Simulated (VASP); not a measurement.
The system is Fe.

```xyz
1
Lattice="-1.4333 1.4333 1.4333 1.4333 -1.4333 1.4333 1.4333 1.4333 -1.4333" Properties=species:S:1:pos:R:3 pbc="T T T"
Fe    0.0000    0.0000    0.0000
```

Base run:

| Quantity | Value |
| --- | --- |
| Program | VASP 6.6.1 |
| Functional | PBE |
| Potentials or basis | VASP PAW PBE potentials, release 64 (Fe) |
| Cutoff | 600 eV |
| k mesh | 13 × 13 × 13 |
| Occupations | gaussian, width 0.05 eV |
| Spin | collinear spin, ferromagnetic start |
| Starting moments | [2.0] μB |
| Fixed moment | 2 μB |

Its results: pressure -10.7 GPa; site moments Fe +2.01 μB.

Problem. The run is repeated on the same cell with these changes: fixed moment from 2 μB to 1 μB; moments at the start from [2.0] to [1.0]. What comes out?

Solution. Pressure -19.5 GPa; site moments Fe +1.02 μB.

Caveats: the cell stands under tension; the total moment is fixed, so each spin has its own Fermi level and the state may be an excited one.

Run times: of two timed runs behind this (PBE single point), the shorter took 26 s of wall time and the longer 31 s, on one MPI rank of Intel Xeon 8481C. Launch command: `mpirun -np 1 vasp_std > vasp.out`. The hosts were shared with other jobs.
